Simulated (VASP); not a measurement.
# Yb2YC (P4/mmm) in VASP: single point with PBE

Aim: the single point of Yb2YC with PBE.

Everything below comes from runs of VASP 6.6.1. Logs are shortened: lines on timing, memory, paths and dates and some standing lists are left out, and cuts for length are marked.

### Step 1. The cell of the first run

It takes space group P4/mmm (No. 123, tetragonal). The conventional cell has a = 4.439 Å, b = 4.439 Å, c = 5.245 Å, α = 90.00°, β = 90.00°, γ = 90.00°. Yb (site symmetry 4/mmm) has 2 Y at 2.62 Å and 4 Yb at 3.14 Å within 3.5 Å. Within 3.5 Å of Yb (site symmetry 4/mmm) lie 2 C at 2.62 Å and 4 Yb at 3.14 Å. Y (site symmetry 4/mmm) has 2 Yb at 2.62 Å and 4 C at 3.14 Å within 3.5 Å. Within 3.5 Å of C (site symmetry 4/mmm) lie 2 Yb at 2.62 Å and 4 Y at 3.14 Å.

### Step 2. Single point, PBE

INCAR reads:

```
ALGO = Normal
EDIFF = 1E-7
ENCUT = 520
GGA = PE
ISIF = 2
ISMEAR = 0
LASPH = True
LCHARG = False
LREAL = False
LWAVE = False
NBANDS = 40
NELM = 100
PREC = Accurate
SIGMA = 0.1
```

KPOINTS reads:

```
k-points
0
Gamma
  4 4 4
```

POSCAR reads:

```
Yb2YC
1.0
    4.4388511900      0.0000000000      0.0000000000
    0.0000000000      4.4388511900      0.0000000000
    0.0000000000      0.0000000000      5.2451698800
Yb Y C
2 1 1
Direct
    0.0000000000      0.0000000000      0.0000000000
    0.5000000000      0.5000000000      0.0000000000
    0.0000000000      0.0000000000      0.5000000000
    0.5000000000      0.5000000000      0.5000000000
```

Potentials or basis: VASP PAW PBE potentials, release 64 (Yb, Y_sv, C).

Launch:

```bash
cat potpaw_PBE.64/Yb/POTCAR potpaw_PBE.64/Y_sv/POTCAR potpaw_PBE.64/C/POTCAR > POTCAR
mpirun -np 1 vasp_std > vasp.out
```

OUTCAR:

```text
EDIFF = 1E-7
   ENCUT = 520
   GGA = PE
   ISIF = 2
   ISMEAR = 0
   LASPH = True
   LREAL = False
   NELM = 100
   PREC = Accurate

 ion  position               nearest neighbor table
   1  0.000  0.000  0.000-   3 2.62   3 2.62   2 3.14   2 3.14   2 3.14   2 3.14
   2  0.500  0.500  0.000-   4 2.62   4 2.62   1 3.14   1 3.14   1 3.14   1 3.14
   3  0.000  0.000  0.500-   1 2.62   1 2.62   4 3.14   4 3.14   4 3.14   4 3.14
   4  0.500  0.500  0.500-   2 2.62   2 2.62   3 3.14   3 3.14   3 3.14   3 3.14

  LATTYP: Found a simple tetragonal cell.
 ALAT       =     4.4388511900
 C/A-ratio  =     1.1816503089

  Lattice vectors:

 A1 = (   4.4388511900,   0.0000000000,   0.0000000000)
 A2 = (   0.0000000000,   4.4388511900,   0.0000000000)
 A3 = (   0.0000000000,   0.0000000000,   5.2451698800)

Analysis of symmetry for initial positions (statically):
=====================================================================
 Subroutine PRICEL returns:
 Original cell was already a primitive cell.

 Routine SETGRP: Setting up the symmetry group for a
 simple tetragonal supercell.

 Subroutine GETGRP returns: Found 16 space group operations
 (whereof 16 operations were pure point group operations)
 out of a pool of 16 trial point group operations.

The static configuration has the point symmetry D_4h.

Analysis of symmetry for dynamics (positions and initial velocities):
=====================================================================
 Subroutine PRICEL returns:
 Original cell was already a primitive cell.

 Routine SETGRP: Setting up the symmetry group for a
 simple tetragonal supercell.

 Subroutine GETGRP returns: Found 16 space group operations
 (whereof 16 operations were pure point group operations)
 out of a pool of 16 trial point group operations.

The dynamic configuration has the point symmetry D_4h.

 Subroutine INISYM returns: Found 16 space group operations
 (whereof 16 operations are pure point group operations),
 and found     1 'primitive' translations

----------------------------------------------------------------------------------------

                                     Primitive cell

  volume of cell :     103.3477

[... 81 lines left out ...]
   LSORBIT =      F    spin-orbit coupling
   LASPH  =      T    aspherical Exc in radial PAW
   ENCUT  =  520.0 eV  38.22 Ry    6.18 a.u.   8.25  8.25  9.75*2*pi/ulx,y,z
   NELM   =    100;   NELMIN=  2; NELMDL= -5     # of ELM steps
   EDIFF  = 0.1E-06   stopping-criterion for ELM
   LREAL  =      F    real-space projection
   EDIFFG = 0.1E-05   stopping-criterion for IOM
   NSW    =      0    number of steps for IOM
   IBRION =     -1    ionic relax: 0-MD 1-quasi-New 2-CG
   NFREE  =      0    steps in history (QN), initial steepest desc. (CG)
   ISIF   =      2    stress and relaxation
   ISYM   =      2    0-nonsym 1-usesym 2-fastsym
   POTIM  = 0.5000    time-step for ionic-motion
   TEBEG  =    0.0;   TEEND  =   0.0 temperature during run
   PSTRESS=    0.0 pullay stress
   NELECT =      63.0000    total number of electrons
   NUPDOWN=      -1.0000    fix difference up-down
   EMIN   =  10.00;   EMAX   =-10.00  energy-range for DOS
   EFERMI =   0.00;   METHOD = LEGACY
   ISMEAR =     0;   SIGMA  =   0.10  broadening in eV -4-tet -1-fermi 0-gaus
   EFERMI_NEDOS =   21; number of points for ismear=-14 and -15
   IALGO  =     38    algorithm
   IMIX   =      4    mixing-type and parameters
     AMIX     =   0.40;   BMIX     =  1.00
     AMIX_MAG =   1.60;   BMIX_MAG =  1.00
  volume/ion in A,a.u.               =      25.84       174.36
  Fermi-wavevector in a.u.,A,eV,Ry     =   1.388102  2.623133 26.216082  1.926828
  Thomas-Fermi vector in A             =   2.512260
   LORBIT       =      0    0 simple, 1 ext, 2 COOP (PROOUT), +10 PAW based schemes
   GGA     = PE    functional components
   LHFCALC =     F    Hartree Fock is set to
   AEXX    =    0.0000 exact exchange contribution
   IVDW    =     0    specifies the selected vdW correction
   LEPSILON=     F    determine dielectric tensor
   LRPA    =     F    only Hartree local field effects (RPA)
 non-spin polarized calculation
 Gauss-broadening in eV      SIGMA  =   0.10
  energy-cutoff  :      520.00
  volume of cell :      103.35
 maximum number of plane-waves:      2823
 NGX is ok and might be reduce to    36
   NGX = 17   NGY = 17   NGZ = 19

 number of electron      62.9999983 magnetization

 Free energy of the ion-electron system (eV)
  ---------------------------------------------------
  ext. energy  EPLUGINS =         0.00000000
  ---------------------------------------------------
  free energy    TOTEN  =       -17.43497243 eV

  energy without entropy =      -17.40516122  energy(sigma->0) =      -17.42006682

 E-fermi :   1.8525     XC(G=0):  -9.9360

 val. band max:        1.8283752559   @ k =   0.5000   0.0000   0.2500
 cond. band min:       1.8773444669   @ k =   0.2500   0.0000   0.5000
 fundamental gap:      0.0489692110
 Fermi energy:         1.8524744334

 k-point     1 :       0.0000    0.0000    0.0000
  band No.  band energies     occupation
      1     -49.8281      2.00000
      2     -49.4788      2.00000
      3     -40.7518      2.00000
      4     -23.5312      2.00000
      5     -22.3506      2.00000
      6     -22.3506      2.00000
[... 763 lines left out ...]
     39       5.7544      0.00000
     40       5.9254      0.00000

------------------------ aborting loop because EDIFF is reached ----------------------------------------

  FORCE on cell =-STRESS in cart. coord.  units (eV):
  Direction    XX          YY          ZZ          XY          YZ          ZX
  --------------------------------------------------------------------------------------
  -------------------------------------------------------------------------------------
  Total       -5.8460512     -5.8460512      4.3420579      0.0000000      0.0000000      0.0000000
  in kB      -90.6301018    -90.6301018     67.3140100      0.0000000      0.0000000      0.0000000
  external PRESSURE =     -37.9820646 kB  Pullay stress =       0.0000000 kB

 VOLUME and BASIS-vectors are now :
 -----------------------------------------------------------------------------
  energy-cutoff  :      520.00
  volume of cell :      103.35
      direct lattice vectors                 reciprocal lattice vectors
     4.438851190  0.000000000  0.000000000     0.225283515  0.000000000  0.000000000
     0.000000000  4.438851190  0.000000000     0.000000000  0.225283515  0.000000000
     0.000000000  0.000000000  5.245169880     0.000000000  0.000000000  0.190651594

 POSITION                                       TOTAL-FORCE (eV/Angst)
 -----------------------------------------------------------------------------------
      0.00000      0.00000      0.00000         0.000000      0.000000      0.000000
      2.21943      2.21943      0.00000         0.000000      0.000000      0.000000
      0.00000      0.00000      2.62258         0.000000      0.000000      0.000000
      2.21943      2.21943      2.62258         0.000000      0.000000      0.000000
 -----------------------------------------------------------------------------------
    total drift:                                0.000000      0.000000     -0.000000

  FREE ENERGIE OF THE ION-ELECTRON SYSTEM (eV)
  ---------------------------------------------------
  free  energy   TOTEN  =       -17.4349724281 eV

  energy  without entropy=      -17.4051612199  energy(sigma->0) =      -17.42006682
```

OSZICAR:

```text
N       E                     dE             d eps       ncg     rms          rms(c)
DAV:   1     0.505055169926E+03    0.50506E+03   -0.22176E+04  2240   0.981E+03
[... 51 lines left out ...]
DAV:  53    -0.174349955578E+02    0.26680E-05   -0.29190E-06  2472   0.136E-01    0.263E-01
DAV:  54    -0.174349901442E+02    0.54136E-05   -0.37858E-06  2376   0.204E-01    0.219E-01
DAV:  55    -0.174349874761E+02    0.26680E-05   -0.17034E-06  2392   0.476E-02    0.209E-01
DAV:  56    -0.174349729423E+02    0.14534E-04   -0.18957E-05  2072   0.349E-01    0.495E-01
DAV:  57    -0.174349737494E+02   -0.80706E-06   -0.76343E-06  2680   0.254E-02    0.512E-01
DAV:  58    -0.174349724630E+02    0.12864E-05   -0.11261E-06  2272   0.147E-02    0.531E-01
DAV:  59    -0.174349724281E+02    0.34868E-07   -0.56231E-08  1128   0.114E-02
   1 F= -.17434972E+02 E0= -.17420067E+02  d E =-.298112E-01
```

stdout:

```text
POSCAR found type information on POSCAR YbY C
 POSCAR found :  3 types and       4 ions
 scaLAPACK will be used
 LDA part: xc-table for (Slater+PW92), standard interpolation
 POSCAR, INCAR and KPOINTS ok, starting setup
 FFT: planning ... GRIDC
 FFT: planning ... GRID_SOFT
 FFT: planning ... GRID
 WAVECAR not read
 entering main loop
```

Run time: 6.8 min. Hardware: 1 thread of AMD EPYC 7R13 (Zen 3), shared host; peak memory 0.24 GiB.

Results:

| Quantity | Value |
| --- | --- |
| Free energy | -17.4350 eV |
| Pressure | -3.8 GPa |

Levels at points of the mesh, in eV from the Fermi level:
```tsv
k point	band 30	band 31	band 32	band 33	band 34	band 35
(0.00, 0.00, 0.00)	-0.30	-0.06	-0.06	-0.04	0.40	0.40
(0.50, 0.00, 0.00)	-0.33	-0.20	-0.20	0.45	1.33	1.54
(0.50, 0.50, 0.00)	-0.32	-0.29	-0.29	0.34	0.48	0.68
(0.00, 0.00, 0.50)	-0.33	-0.30	-0.30	1.12	1.43	1.48
(0.50, 0.00, 0.50)	-0.35	-0.34	0.46	1.55	1.79	2.91
(0.50, 0.50, 0.50)	-0.29	0.09	0.51	0.51	0.95	2.63
```

Caveat: spin-orbit coupling is left out, which moves the levels of the heavy elements; without U or exact exchange the f levels are misplaced, which can close gaps and shift moments and volumes. Spin polarisation is off, so any magnetic state and its effect on volume and gap are missing.
